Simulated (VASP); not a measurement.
A run of VASP 6.6.1 is set up as follows.

The input INCAR:

```
SYSTEM = ZrS2
PREC = Accurate
ENCUT = 400
EDIFF = 1E-6
ISMEAR = 0
SIGMA = 0.05
LREAL = .False.
LASPH = .True.
NELM = 120
ALGO = Normal
ISIF = 2
LWAVE = .False.
LCHARG = .False.
LDIPOL = .True.
IDIPOL = 3
DIPOL = 0.5 0.5 0.381
GGA = PE
IVDW = 12
NBANDS = 33
GGA_COMPAT = .False.
NELMDL = -8
```

Contents of KPOINTS:

```
regular mesh
0
Gamma
  9 9 1
  0 0 0
```

POSCAR

```
ZrS2
1.0
    3.6492446576      0.0000000000      0.0000000000
   -1.8246223288      3.1603385781      0.0000000000
    0.0000000000      0.0000000000     23.3346141640
Zr S
2 4
Direct
    0.0000000000      0.0000000000      0.2553568488
    0.3333333333     -0.3333333333      0.5063705163
    0.3333333333      0.6666666667      0.3178671406
    0.6666666667      0.3333333333      0.1928465570
    0.6666666667      0.3333333333      0.5688808082
    1.0000000000      0.0000000000      0.4438602245
```

Potentials or basis: VASP PAW PBE potentials, release 64 (Zr_sv, S).

Run with:

```sh
$ cat potpaw_PBE.64/Zr_sv/POTCAR potpaw_PBE.64/S/POTCAR > POTCAR
$ mpirun -np 1 vasp_std > vasp.out
```

Problem. Estimate the band gap on the k mesh.

Solution. 0.95 eV (least direct gap 1.65 eV).

Problem. Predict the dispersion energy per atom.

Solution. -0.296 eV.

Forces in eV/Å, atoms in the order of the input:
```
Zr   0.000  0.000  0.030
Zr   0.000  0.000 -0.030
S    0.000  0.000 -0.058
S    0.000  0.000  0.008
S    0.000  0.000 -0.008
S    0.000  0.000  0.058
```

Caveat: the cell differs from its parent crystal (layers slid over each other).

Time and hardware: the PBE+D3(BJ) single point behind this (6 atoms in its input) needed 1.7 min (wall time) on one MPI rank of Intel Xeon 8481C. The host was shared with other jobs.
